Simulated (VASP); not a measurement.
# Ca2SeBr6 (Fm-3m) in VASP: single point with r2SCAN

Aim: the single point of Ca2SeBr6 with r2SCAN.

Program: VASP 6.6.1. These are calculated values, not measurements. Logs are shortened: lines on timing, memory, paths and dates and some standing lists are left out, and cuts for length are marked.

## (1) The cell of the first run

The structure is cubic, space group Fm-3m (No. 225). Conventional cell: a = 10.178 Å, b = 10.178 Å, c = 10.178 Å, α = 90.00°, β = 90.00°, γ = 90.00°. Within 4.7 Å of Ca (site symmetry -43m) lie 12 Br at 3.60 Å and 4 Se at 4.41 Å. Se (site symmetry m-3m) has 6 Br at 2.49 Å within 3.3 Å. Br (site symmetry 4mm) has 1 Se at 2.49 Å within 3.3 Å.

## (2) Single point, r2SCAN

POSCAR reads:

```
Ca2SeBr6
1.0
    0.0000000000      5.0891380000      5.0891380000
    5.0891380000      0.0000000000      5.0891380000
    5.0891380000      5.0891380000      0.0000000000
Ca Se Br
2 1 6
Direct
    0.2500000000      0.2500000000      0.2500000000
    0.7500000000      0.7500000000      0.7500000000
    0.0000000000      0.0000000000      0.0000000000
    0.7550000000      0.2450000000      0.2450000000
    0.2450000000      0.7550000000      0.2450000000
    0.2450000000      0.7550000000      0.7550000000
    0.7550000000      0.2450000000      0.7550000000
    0.2450000000      0.2450000000      0.7550000000
    0.7550000000      0.7550000000      0.2450000000
```

INCAR.step1 reads:

```
ALGO = Normal
EDIFF = 1E-5
ENCUT = 550
GGA = PE
GGA_COMPAT = F
ISMEAR = -1
LASPH = T
LCHARG = F
LREAL = F
LWAVE = T
NBANDS = 44
NELM = 120
PREC = Accurate
SIGMA = 0.1
```

INCAR.step2 reads:

```
ALGO = Normal
EDIFF = 1E-6
ENCUT = 550
GGA_COMPAT = F
ISIF = 2
ISMEAR = -1
ISTART = 1
LASPH = T
LCHARG = F
LMIXTAU = T
LREAL = F
LWAVE = F
METAGGA = R2SCAN
NBANDS = 44
NELM = 120
PREC = Accurate
SIGMA = 0.1
```

KPOINTS reads:

```
k-points
0
Gamma
  3 3 3
```

Potentials or basis: VASP PAW PBE potentials, release 64 (Ca_sv, Se, Br).

Launch:

```sh
$ cat potpaw_PBE.64/Ca_sv/POTCAR potpaw_PBE.64/Se/POTCAR potpaw_PBE.64/Br/POTCAR > POTCAR
$ cp INCAR.step1 INCAR
$ mpirun -np 1 vasp_std > vasp.out
$ cp INCAR.step2 INCAR
$ mpirun -np 1 vasp_std > vasp.out
```

OUTCAR:

```text
EDIFF = 1E-6
   ENCUT = 550
   ISIF = 2
   ISMEAR = -1
   ISTART = 1
   LASPH = T
   LREAL = F
   METAGGA = R2SCAN
   NELM = 120
   PREC = Accurate

 ion  position               nearest neighbor table
   1  0.250  0.250  0.250-
   2  0.750  0.750  0.750-
   3  0.000  0.000  0.000-   4 2.49   5 2.49   6 2.49   7 2.49   8 2.49   9 2.49
   4  0.755  0.245  0.245-   3 2.49
   5  0.245  0.755  0.245-   3 2.49
   6  0.245  0.755  0.755-   3 2.49
   7  0.755  0.245  0.755-   3 2.49
   8  0.245  0.245  0.755-   3 2.49
   9  0.755  0.755  0.245-   3 2.49

  LATTYP: Found a face centered cubic cell.
 ALAT       =    10.1782760000

  Lattice vectors:

 A1 = (   0.0000000000,   5.0891380000,   5.0891380000)
 A2 = (   5.0891380000,   0.0000000000,   5.0891380000)
 A3 = (   5.0891380000,   5.0891380000,   0.0000000000)

Analysis of symmetry for initial positions (statically):
=====================================================================
 Subroutine PRICEL returns:
 Original cell was already a primitive cell.

 Routine SETGRP: Setting up the symmetry group for a
 face centered cubic supercell.

 Subroutine GETGRP returns: Found 48 space group operations
 (whereof 48 operations were pure point group operations)
 out of a pool of 48 trial point group operations.

The static configuration has the point symmetry O_h .

Analysis of symmetry for dynamics (positions and initial velocities):
=====================================================================
 Subroutine PRICEL returns:
 Original cell was already a primitive cell.

 Routine SETGRP: Setting up the symmetry group for a
 face centered cubic supercell.

 Subroutine GETGRP returns: Found 48 space group operations
 (whereof 48 operations were pure point group operations)
 out of a pool of 48 trial point group operations.

The dynamic configuration has the point symmetry O_h .

 Subroutine INISYM returns: Found 48 space group operations
 (whereof 48 operations are pure point group operations),
 and found     1 'primitive' translations

----------------------------------------------------------------------------------------

                                     Primitive cell

  volume of cell :     263.6105

[... 82 lines left out ...]
   LREAL  =      F    real-space projection
   EDIFFG = 0.1E-04   stopping-criterion for IOM
   NSW    =      0    number of steps for IOM
   IBRION =     -1    ionic relax: 0-MD 1-quasi-New 2-CG
   NFREE  =      0    steps in history (QN), initial steepest desc. (CG)
   ISIF   =      2    stress and relaxation
   ISYM   =      2    0-nonsym 1-usesym 2-fastsym
   POTIM  = 0.5000    time-step for ionic-motion
   TEBEG  =    0.0;   TEEND  =   0.0 temperature during run
   PSTRESS=    0.0 pullay stress
   NELECT =      68.0000    total number of electrons
   NUPDOWN=      -1.0000    fix difference up-down
   EMIN   =  10.00;   EMAX   =-10.00  energy-range for DOS
   EFERMI =   0.00;   METHOD = LEGACY
   ISMEAR =    -1;   SIGMA  =   0.10  broadening in eV -4-tet -1-fermi 0-gaus
   EFERMI_NEDOS =   21; number of points for ismear=-14 and -15
   IALGO  =     38    algorithm
   IMIX   =      4    mixing-type and parameters
     AMIX     =   0.40;   BMIX     =  1.00
     AMIX_MAG =   1.60;   BMIX_MAG =  1.00
  volume/ion in A,a.u.               =      29.29       197.66
  Fermi-wavevector in a.u.,A,eV,Ry     =   1.042134  1.969348 14.776517  1.086043
  Thomas-Fermi vector in A             =   2.176786
   LORBIT       =      0    0 simple, 1 ext, 2 COOP (PROOUT), +10 PAW based schemes
   METAGGA = R2SCAN    functional components
   LHFCALC =     F    Hartree Fock is set to
   AEXX    =    0.0000 exact exchange contribution
   IVDW    =     0    specifies the selected vdW correction
   LEPSILON=     F    determine dielectric tensor
   LRPA    =     F    only Hartree local field effects (RPA)
 non-spin polarized calculation
  energy-cutoff  :      550.00
  volume of cell :      263.61
 maximum number of plane-waves:      7740
   NGX = 27   NGY = 27   NGZ = 27

 number of electron      68.0000009 magnetization

 Free energy of the ion-electron system (eV)
  ---------------------------------------------------
  ext. energy  EPLUGINS =         0.00000000
  ---------------------------------------------------
  free energy    TOTEN  =      -114.60705408 eV

  energy without entropy =     -114.41602062  energy(sigma->0) =     -114.51153735

 E-fermi :   4.6892     XC(G=0):  -8.9860

 val. band max:        4.6175915219   @ k =   0.0000   0.0000   0.0000
 cond. band min:       4.7202762992   @ k =   0.0000   0.0000   0.0000
 fundamental gap:      0.1026847773
 Fermi energy:         4.6891729487

 k-point     1 :       0.0000    0.0000    0.0000
  band No.  band energies     occupation
      1     -42.0576      2.00000
      2     -42.0574      2.00000
      3     -22.1000      2.00000
      4     -22.1000      2.00000
      5     -22.1000      2.00000
      6     -22.0978      2.00000
[... 177 lines left out ...]
     43       5.7515      0.00005
     44       5.7861      0.00003

------------------------ aborting loop because EDIFF is reached ----------------------------------------

  FORCE on cell =-STRESS in cart. coord.  units (eV):
  Direction    XX          YY          ZZ          XY          YZ          ZX
  --------------------------------------------------------------------------------------
  -------------------------------------------------------------------------------------
  Total        6.7535373      6.7535373      6.7535373      0.0000000      0.0000000      0.0000000
  in kB       41.0467907     41.0467907     41.0467907      0.0000000      0.0000000      0.0000000
  external PRESSURE =      41.0467907 kB  Pullay stress =       0.0000000 kB

 VOLUME and BASIS-vectors are now :
 -----------------------------------------------------------------------------
  energy-cutoff  :      550.00
  volume of cell :      263.61
      direct lattice vectors                 reciprocal lattice vectors
     0.000000000  5.089138000  5.089138000    -0.098248466  0.098248466  0.098248466
     5.089138000  0.000000000  5.089138000     0.098248466 -0.098248466  0.098248466
     5.089138000  5.089138000  0.000000000     0.098248466  0.098248466 -0.098248466

 POSITION                                       TOTAL-FORCE (eV/Angst)
 -----------------------------------------------------------------------------------
      2.54457      2.54457      2.54457         0.000000      0.000000      0.000000
      7.63371      7.63371      7.63371         0.000000      0.000000      0.000000
      0.00000      0.00000      0.00000        -0.000000     -0.000000     -0.000000
      2.49368      5.08914      5.08914         2.398339     -0.000000      0.000000
      5.08914      2.49368      5.08914        -0.000000      2.398339      0.000000
      7.68460      5.08914      5.08914        -2.398339     -0.000000      0.000000
      5.08914      7.68460      5.08914        -0.000000     -2.398339      0.000000
      5.08914      5.08914      2.49368        -0.000000     -0.000000      2.398339
      5.08914      5.08914      7.68460        -0.000000     -0.000000     -2.398339
 -----------------------------------------------------------------------------------
    total drift:                                0.000000      0.000000      0.000000

  FREE ENERGIE OF THE ION-ELECTRON SYSTEM (eV)
  ---------------------------------------------------
  free  energy   TOTEN  =      -114.6070540835 eV

  energy  without entropy=     -114.4160206208  energy(sigma->0) =     -114.51153735
```

OUTCAR.step1:

```text
EDIFF = 1E-5
   ENCUT = 550
   GGA = PE
   ISMEAR = -1
   LASPH = T
[... 411 lines left out ...]
      7.68460      5.08914      5.08914        -2.229911      0.000000      0.000000
      5.08914      7.68460      5.08914        -0.000000     -2.229911      0.000000
      5.08914      5.08914      2.49368        -0.000000      0.000000      2.229911
      5.08914      5.08914      7.68460        -0.000000      0.000000     -2.229911
 -----------------------------------------------------------------------------------
    total drift:                                0.000000      0.000000      0.000000

  FREE ENERGIE OF THE ION-ELECTRON SYSTEM (eV)
  ---------------------------------------------------
  free  energy   TOTEN  =       -22.8177429233 eV

  energy  without entropy=      -22.6099974815  energy(sigma->0) =      -22.71387020
```

Run time: 5.3 min. Hardware: 1 thread of Intel Xeon 8481C, shared host; peak memory 0.48 GiB.

Results:

```
Free energy            : -114.6071 eV
Pressure               : 4.1 GPa
Largest force          : 2.398 eV/Å
Band gap on the k mesh : zero (bands 34 and 35 overlap by 0.30 eV)
```

Forces in eV/Å, atoms in the order of the input:
```
Ca   0.000  0.000  0.000
Ca   0.000  0.000  0.000
Se   0.000  0.000  0.000
Br   2.398  0.000  0.000
Br   0.000  2.398  0.000
Br  -2.398  0.000  0.000
Br   0.000 -2.398  0.000
Br   0.000  0.000  2.398
Br   0.000  0.000 -2.398
```

Levels at points of the mesh, in eV from the Fermi level:
```tsv
k point	band 30	band 31	band 32	band 33	band 34	band 35	band 36	band 37	band 38	band 39
(0.00, 0.00, 0.00)	-4.43	-3.85	-3.85	-3.85	-0.71	-0.13	-0.07	-0.07	-0.07	0.03
```

Caveat: the cell stands under pressure; the PAW data sets were made with another functional, which shifts forces and pressure a little.

The gap in the log of VASP goes by the Fermi energy; the results here count the filled bands.